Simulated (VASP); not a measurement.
Set up this calculation in VASP 6.6.1, as the native input.

```yaml
Task: single point
Functional: PBEsol
Potentials_or_basis: VASP PAW PBE potentials, release 64 (Bi_d, N)
Cutoff: 520 eV
k_mesh: 8 × 8 × 6
Occupations: gaussian, width 0.05 eV
Spin: no spin polarisation
Dipole_correction: no
Further_INCAR_settings: ALGO = Normal; EDIFF = 1e-06; NBANDS = 28
```

The structure of BiN lies in POSCAR:

```
BiN
1.0
    4.0523051354      0.0000000000      0.0000000000
    0.0000000000      4.0523051354      0.0000000000
    0.0000000000      0.0000000000      5.3118893794
Bi N
2 2
Direct
    0.5000000000      0.0000000000      0.2086526736
    0.0000000000      0.5000000000      0.7913473264
    0.0000000000      0.0000000000      0.0000000000
    0.5000000000      0.5000000000      0.0000000000
```

One way to write it, as run:

INCAR

```
  ALGO = Normal
  EDIFF = 1E-6
  ENCUT = 520
  GGA = PS
  ISIF = 2
  ISMEAR = 0
  LASPH = T
  LCHARG = F
  LREAL = F
  LWAVE = F
  NBANDS = 28
  NELM = 100
  PREC = Accurate
  SIGMA = 0.05
```

KPOINTS

```
k-points
0
Gamma
  8 8 6
```

Potentials or basis: VASP PAW PBE potentials, release 64 (Bi_d, N).

Launch:

```sh
$ cat potpaw_PBE.64/Bi_d/POTCAR potpaw_PBE.64/N/POTCAR > POTCAR
$ mpirun -np 1 vasp_std > vasp.out
```

It gave:

```json
{"Pressure": "-3.1 GPa", "Largest force": "0.273 eV/Å", "Band gap on the k mesh": "zero (bands 20 and 21 overlap by 0.34 eV)"}
```

Caveat: the cell stands under tension; the PAW data sets were made with another functional, which shifts forces and pressure a little; spin-orbit coupling is left out, which moves the levels of the heavy elements; this functional lacks dispersion, which binds layers or chains, so the pressure and a relaxed spacing across them are unreliable.

It took 2.2 min on 1 thread of Intel(R) Xeon(R) Platinum 8488C (Sapphire Rapids), on a shared host, peak memory 0.25 GiB.
